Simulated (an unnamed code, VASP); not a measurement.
# One calculation of CaF3, two programs

```
CELL_PARAMETERS angstrom
-1.89941 1.89941 3.22268
1.89941 -1.89941 3.22268
1.89941 1.89941 -3.22268
ATOMIC_POSITIONS crystal
Ca 0.00000 0.00000 0.00000
F 0.75000 0.25000 0.50000
F 0.23684 0.75000 0.48684
F 0.50000 0.50000 0.00000
```

Alike in both runs: task single point; functional LDA; k mesh 9 × 9 × 9; no spin polarisation.

```csv
,VASP,unnamed code
version,VASP 6.6.1,unnamed code
potentials or method,"VASP PAW LDA potentials, release 64 (Ca_sv, F)","plane waves, PAW"
plane-wave cutoff (eV),520,420
occupations,"fermi-dirac, width 0.1 eV",fermi-dirac
valence electrons in the cell,31,31
```

|  | VASP | unnamed code | unnamed code less VASP |
| --- | --- | --- | --- |
| rms of the force components (eV/Å) | 0.014 | 0.012 | -0.0014 |

LDA's correlation is that of Perdew and Zunger in VASP and of Perdew and Wang (1992) in the unnamed code. Atom by atom the forces differ by 0.002 eV/Å (rms over components).
